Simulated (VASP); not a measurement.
## Mg5SnN2: relaxation of cell and atoms with PBE

Crystal: Mg5SnN2.

```
Mg Sn N
1.0
     4.20000    0.00000    0.00000
     0.00000    4.20000    0.00000
     0.00000    0.00000    7.20000
Mg Sn N
5 1 2
Direct
  0.00000 0.50000 0.30000
  0.50000 0.00000 0.30000
  0.00000 0.50000 0.70000
  0.50000 0.00000 0.70000
  0.50000 0.50000 0.00000
  0.00000 0.00000 0.00000
  0.50000 0.50000 0.30000
  0.50000 0.50000 0.70000
```

```json
{
  "Program": "VASP 6.6.1",
  "Task": "relaxation of cell and atoms",
  "Functional": "PBE",
  "Potentials or basis": "VASP PAW PBE potentials, release 64 (Mg, Sn_d, N)",
  "Cutoff": "600 eV",
  "k mesh": "3 × 3 × 2",
  "Occupations": "gaussian, width 0.15 eV",
  "Spin": "no spin polarisation",
  "Dipole correction": "no",
  "Further INCAR settings": "ALGO = Normal; EDIFF = 1e-07; IBRION = 2; EDIFFG = -0.08; NSW = 36; ISIF = 3"
}
```

```json
{
  "Relaxed volume": "17.90 Å³/atom",
  "Relaxed cell": "a = 4.166 Å, b = 4.166 Å, c = 8.248 Å, α = 90.00°, β = 90.00°, γ = 90.00°",
  "Space group after relaxing (to 0.1 Å)": "P4/mmm (No. 123)",
  "Energy gained by relaxing": "118.9 meV/atom",
  "Ionic steps": "9",
  "Pressure after relaxing": "0.1 GPa",
  "Largest force after relaxing": "0.072 eV/Å",
  "Band gap on the k mesh": "zero (bands 17 and 18 overlap by 1.11 eV)"
}
```

Forces in eV/Å, atoms in the order of the input:
```
Mg   0.000  0.000 -0.072
Mg   0.000  0.000 -0.072
Mg   0.000  0.000  0.072
Mg   0.000  0.000  0.072
Mg   0.000  0.000  0.000
Sn   0.000  0.000  0.000
N    0.000  0.000  0.012
N    0.000  0.000 -0.012
```

Stress tensor (GPa, compression positive):
```
0.16 0.00 0.00
0.00 0.16 0.00
0.00 0.00 0.02
```

Step by step:
| step | energy change (eV) | largest force (eV/Å) | pressure (GPa) | volume (Å³) |
| --- | --- | --- | --- | --- |
| 1 | 0.0000 | 1.1204 | 5.92 | 127.01 |
| 2 | -0.5093 | 0.9882 | 0.03 | 138.00 |
| 3 | -0.5810 | 0.8597 | -4.65 | 151.76 |
| 4 | -0.6125 | 0.9047 | -3.28 | 146.96 |
| 5 | -0.8666 | 0.6600 | -0.85 | 143.94 |
| 6 | -0.8937 | 0.5277 | 0.37 | 142.67 |
| 7 | -0.9355 | 0.2754 | 0.01 | 143.29 |
| 8 | -0.9476 | 0.1072 | -0.20 | 143.81 |
| 9 | -0.9512 | 0.0718 | 0.11 | 143.16 |

Final structure:
```xyz
8
Lattice="4.1661 0.0000 0.0000 0.0000 4.1661 0.0000 0.0000 0.0000 8.2484" Properties=species:S:1:pos:R:3 pbc="T T T"
Mg    4.1661    2.0830    2.4534
Mg    2.0830    4.1661    2.4534
Mg    0.0000    2.0830    5.7950
Mg    2.0830    0.0000    5.7950
Mg    2.0830    2.0830    8.2484
Sn    0.0000    4.1661    8.2484
N     2.0830    2.0830    2.1681
N     2.0830    2.0830    6.0803
```

Levels at points of the mesh, in eV from the Fermi level:
```tsv
k point	band 15	band 16	band 17	band 18	band 19	band 20
(0.00, 0.00, 0.00)	-2.06	-0.85	0.50	0.50	1.91	2.21
(0.00, 0.00, 0.50)	-2.47	0.32	0.55	0.55	0.73	2.02
```

Run time: 5.4 min on 1 thread of Intel Xeon 8481C, on a shared host, peak memory 0.28 GiB.

Caveat: the k points lie up to 0.50 Å⁻¹ apart in the final cell, too coarse for converged energies and pressures of a metal; spin-orbit coupling is left out, which moves the levels of the heavy elements; the relaxation stopped at a loose force limit of 0.08 eV/Å, so its end isn't a converged minimum.
